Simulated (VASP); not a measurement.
Runs of VASP 6.6.1 on PtS2. The structure is that of space group P-3m1 (No. 164), or close to it. The cells are those of the table. 

```tsv
cell	gap on the mesh (eV)	largest force (eV/Å)
a = 3.644, b = 3.644, c = 29.685 Å, angles 90.0, 90.0, 120.0°, 3 atoms	1.64	0.05
a = 3.396, b = 3.396, c = 29.685 Å, angles 90.0, 90.0, 120.0°, 3 atoms	(b)	0.14
a = 3.680, b = 3.680, c = 29.685 Å, angles 90.0, 90.0, 120.0°, 3 atoms	1.56	0.04
a = 3.432, b = 3.432, c = 29.685 Å, angles 90.0, 90.0, 120.0°, 3 atoms	1.80	0.13
a = 3.573, b = 3.573, c = 29.685 Å, angles 90.0, 90.0, 120.0°, 3 atoms	1.78	0.07
a = 3.609, b = 3.609, c = 29.685 Å, angles 90.0, 90.0, 120.0°, 3 atoms	1.71	0.06
a = 3.503, b = 3.503, c = 29.685 Å, angles 90.0, 90.0, 120.0°, 3 atoms	1.86	0.10
a = 3.467, b = 3.467, c = 29.685 Å, angles 90.0, 90.0, 120.0°, 3 atoms	1.86	(a)
```

Alike in all rows: task single point; level PBE; potentials or basis VASP PAW PBE potentials, release 64 (Pt, S); no spin polarisation; k mesh 12 × 12 × 1; cutoff (eV) 520; smearing fermi-dirac 0.02 eV.

Question: Estimate the missing entries.

Answer: (a) 0.11; (b) 1.69.

Caveats: spin-orbit coupling is left out, which moves the levels of the heavy elements.

A k mesh can miss the band edges, and the runs leave out spin-orbit coupling on Pt.

Run times: 8 timed runs behind this (PBE single point; inputs of 3 atoms) took 93 s to 2.4 min of wall time each (median 2 min), on one MPI rank of AMD EPYC 9R45 (Zen 5). Launch command: `mpirun -np 1 vasp_std > vasp.out`. The hosts were shared, so the times are rough.
